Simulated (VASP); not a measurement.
# As in VASP: single point with PBE

Aim: the single point of As with PBE.

Everything below comes from runs of VASP 6.6.1. Logs are shortened: lines on timing, memory, paths and dates and some standing lists are left out, and cuts for length are marked.

### 1 The cell of the first run

The cell holds a slab with vacuum, 2 atoms: a = 3.605 Å, b = 3.605 Å, c = 24.422 Å, α = 90.00°, β = 90.00°, γ = 120.00°.

### 2 Single point, PBE

INCAR

```
SYSTEM = As
  PREC = Accurate
  ENCUT = 400
  EDIFF = 1E-6
  ISMEAR = 0
  SIGMA = 0.04
  LREAL = .FALSE.
  LASPH = .TRUE.
  NELM = 120
  ALGO = Normal
  ISIF = 2
  LWAVE = .FALSE.
  LCHARG = .FALSE.
  LDIPOL = .TRUE.
  IDIPOL = 3
  DIPOL = 0.5 0.5 0.674
  GGA = PE
  NBANDS = 12
  GGA_COMPAT = .FALSE.
  NELMDL = -8
```

KPOINTS

```
regular mesh
0
G
  12 12 1
  0 0 0
```

POSCAR

```
As
1.0
    3.6048451665      0.0000000000      0.0000000000
   -1.8024225832      3.1218874909      0.0000000000
    0.0000000000      0.0000000000     24.4218883770
As
2
Direct
    0.3333333333      0.6666666667      0.6451310025
    1.0000000000      0.0000000000      0.7020623670
```

Potentials or basis: VASP PAW PBE potentials, release 64 (As).

Started as:

```bash
> cat potpaw_PBE.64/As/POTCAR > POTCAR
> mpirun -np 1 vasp_std > vasp.out
```

OUTCAR:

```text
SYSTEM = As
   PREC = Accurate
   ENCUT = 400
   EDIFF = 1E-6
   ISMEAR = 0
   LREAL = .FALSE.
   LASPH = .TRUE.
   NELM = 120
   ISIF = 2
   GGA = PE
   NELMDL = -8

 ion  position               nearest neighbor table
   1  0.333  0.667  0.645-   2 2.50   2 2.50   2 2.50
   2  0.000  0.000  0.702-   1 2.50   1 2.50   1 2.50

  LATTYP: Found a hexagonal cell.
 ALAT       =     3.6048451665
 C/A-ratio  =     6.7747398984

  Lattice vectors:

 A1 = (   3.6048451665,   0.0000000000,   0.0000000000)
 A2 = (  -1.8024225832,   3.1218874909,   0.0000000000)
 A3 = (   0.0000000000,   0.0000000000,  24.4218883770)

Analysis of symmetry for initial positions (statically):
=====================================================================
 Subroutine PRICEL returns:
 Original cell was already a primitive cell.

 Routine SETGRP: Setting up the symmetry group for a
 hexagonal supercell.

 Subroutine GETGRP returns: Found 12 space group operations
 (whereof  6 operations were pure point group operations)
 out of a pool of 24 trial point group operations.

The static configuration has the point symmetry C_3v.
 The point group associated with its full space group is D_3d.

Analysis of symmetry for dynamics (positions and initial velocities):
=====================================================================
 Subroutine PRICEL returns:
 Original cell was already a primitive cell.

 Routine SETGRP: Setting up the symmetry group for a
 hexagonal supercell.

 Subroutine GETGRP returns: Found 12 space group operations
 (whereof  6 operations were pure point group operations)
 out of a pool of 24 trial point group operations.

The dynamic configuration has the point symmetry C_3v.
 The point group associated with its full space group is D_3d.

 Subroutine INISYM returns: Found 12 space group operations
 (whereof  6 operations are pure point group operations),
 and found     1 'primitive' translations

----------------------------------------------------------------------------------------

                                     Primitive cell

  volume of cell :     274.8420

  direct lattice vectors                    reciprocal lattice vectors
     3.604845167  0.000000000  0.000000000     0.277404425  0.160159519  0.000000000
    -1.802422583  3.121887491  0.000000000     0.000000000  0.320319039  0.000000000
     0.000000000  0.000000000 24.421888377     0.000000000  0.000000000  0.040946875

  length of vectors
     3.604845167  3.604845166 24.421888377     0.320319039  0.320319039  0.040946875

  position of ions in fractional coordinates (direct lattice)
[... 92 lines left out ...]
     AMIX     =   0.40;   BMIX     =  1.00
     AMIX_MAG =   1.60;   BMIX_MAG =  1.00
  volume/ion in A,a.u.               =     137.42       927.36
  Fermi-wavevector in a.u.,A,eV,Ry     =   0.542476  1.025131  4.003924  0.294280
  Thomas-Fermi vector in A             =   1.570522
   LORBIT       =      0    0 simple, 1 ext, 2 COOP (PROOUT), +10 PAW based schemes
   GGA     = PE    functional components
   LHFCALC =     F    Hartree Fock is set to
   AEXX    =    0.0000 exact exchange contribution
   IVDW    =     0    specifies the selected vdW correction
   LEPSILON=     F    determine dielectric tensor
   LRPA    =     F    only Hartree local field effects (RPA)
 non-spin polarized calculation
 Gauss-broadening in eV      SIGMA  =   0.04
  energy-cutoff  :      400.00
  volume of cell :      274.84
 maximum number of plane-waves:      5016
 NGX is ok and might be reduce to    24

 number of electron      10.0000000 magnetization

 dipolmoment           0.000000      0.000000     -0.000000 electrons x Angstroem

 number of electron       9.9999997 magnetization

 dipolmoment           0.000000      0.000000      0.000003 electrons x Angstroem

 Free energy of the ion-electron system (eV)
  ---------------------------------------------------
  ext. energy  EPLUGINS =         0.00000000
  ---------------------------------------------------
  free energy    TOTEN  =        -9.33303002 eV

  energy without entropy =       -9.33303002  energy(sigma->0) =       -9.33303002

 E-fermi :  -3.6821     XC(G=0):  -2.1473

 val. band max:       -3.8525977302   @ k =   0.0000   0.0000   0.0000
 cond. band min:      -2.2141508408   @ k =   0.3333   0.0000   0.0000
 fundamental gap:      1.6384468894
 Fermi energy:        -3.6821212232

 k-point     1 :       0.0000    0.0000    0.0000
  band No.  band energies     occupation
      1     -17.3194      2.00000
      2     -10.9837      2.00000
      3      -4.3631      2.00000
      4      -3.8526      2.00000
      5      -3.8526      2.00000
      6      -1.9047      0.00000
      7      -0.3378      0.00000
      8      -0.3378      0.00000
      9       1.0257      0.00000
     10       1.2670      0.00000
     11       1.7593      0.00000
     12       2.1233      0.00000
[... 256 lines left out ...]
 k-point    19 :       0.3333    0.3333    0.0000
  band No.  band energies     occupation
      1     -13.7781      2.00000
      2     -13.7781      2.00000
      3      -8.2041      2.00000
      4      -5.8053      2.00000
      5      -5.8053      2.00000
      6      -1.8072      0.00000
      7       0.7533      0.00000
      8       0.7533      0.00000
      9       4.2497      0.00000
     10       5.0666      0.00000
     11       5.0666      0.00000
     12       5.8552      0.00000

------------------------ aborting loop because EDIFF is reached ----------------------------------------

 vacuum level on the upper side and lower side of the slab       (xc-potential included)        -0.007        -0.007

  FORCE on cell =-STRESS in cart. coord.  units (eV):
  Direction    XX          YY          ZZ          XY          YZ          ZX
  --------------------------------------------------------------------------------------
  -------------------------------------------------------------------------------------
  Total        0.0799715      0.0799715      0.1263519      0.0000000      0.0000000      0.0000000
  in kB        0.4661899      0.4661899      0.7365619      0.0000000      0.0000000      0.0000000
  external PRESSURE =       0.5563139 kB  Pullay stress =       0.0000000 kB

 VOLUME and BASIS-vectors are now :
 -----------------------------------------------------------------------------
  energy-cutoff  :      400.00
  volume of cell :      274.84
      direct lattice vectors                 reciprocal lattice vectors
     3.604845167  0.000000000  0.000000000     0.277404425  0.160159519  0.000000000
    -1.802422583  3.121887491  0.000000000     0.000000000  0.320319039  0.000000000
     0.000000000  0.000000000 24.421888377     0.000000000  0.000000000  0.040946875

 POSITION                                       TOTAL-FORCE (eV/Angst)
 -----------------------------------------------------------------------------------
     -0.00000      2.08126     15.75532        -0.000000      0.000000     -0.095990
      0.00000      0.00000     17.14569         0.000000     -0.000000      0.095990
 -----------------------------------------------------------------------------------
    total drift:                                0.000000     -0.000000      0.000021

  FREE ENERGIE OF THE ION-ELECTRON SYSTEM (eV)
  ---------------------------------------------------
  free  energy   TOTEN  =        -9.3330300212 eV

  energy  without entropy=       -9.3330300212  energy(sigma->0) =       -9.33303002

 vacuum level on the upper side and lower side of the slab         1.533         1.533
```

OSZICAR:

```text
N       E                     dE             d eps       ncg     rms          rms(c)
DAV:   1     0.534723916937E+02    0.53472E+02   -0.24618E+03   456   0.432E+02
DAV:   2    -0.430925268243E+01   -0.57782E+02   -0.50967E+02   732   0.858E+01
DAV:   3    -0.933520872169E+01   -0.50260E+01   -0.50131E+01   644   0.328E+01
[... 13 lines left out ...]
DAV:  17    -0.933300410018E+01   -0.51014E-04   -0.13942E-06   584   0.406E-03    0.108E-03
DAV:  18    -0.933301542690E+01   -0.11327E-04   -0.17279E-07   656   0.115E-03    0.426E-04
DAV:  19    -0.933302522216E+01   -0.97953E-05   -0.44078E-07   588   0.164E-03    0.382E-04
DAV:  20    -0.933302972238E+01   -0.45002E-05   -0.17421E-07   536   0.828E-04    0.258E-04
DAV:  21    -0.933303002117E+01   -0.29879E-06   -0.29909E-09   484   0.152E-04
   1 F= -.93330300E+01 E0= -.93330300E+01  d E =-.405188E-11
```

stdout:

```text
POSCAR found type information on POSCAR As
 POSCAR found :  1 types and       2 ions
 scaLAPACK will be used
 LDA part: xc-table for (Slater+PW92), standard interpolation
 POSCAR, INCAR and KPOINTS ok, starting setup
 FFT: planning ... GRIDC
 FFT: planning ... GRID_SOFT
 FFT: planning ... GRID
 WAVECAR not read
 entering main loop
```

It took 53 s on 1 thread of Intel Xeon (Emerald Rapids), shared host; peak memory 0.28 GiB.

What came out:

| Property | Result |
| --- | --- |
| Free energy | -9.3330 eV |
| Largest force | 0.096 eV/Å |
| Band gap on the k mesh | 1.64 eV (least direct gap 1.95 eV) |

Forces in eV/Å, atoms in the order of the input:
```
As   0.000  0.000 -0.096
As   0.000  0.000  0.096
```

Levels at points of the mesh, in eV from the valence-band top:
```
           k point  band 2  band 3  band 4  band 5  band 6  band 7  band 8  band 9
(0.00, 0.00, 0.00)   -7.13   -0.51    0.00    0.00    1.95    3.51    3.51    4.88
(0.50, 0.00, 0.00)   -9.10   -3.37   -1.87   -1.53    1.98    3.19    4.55    6.31
```
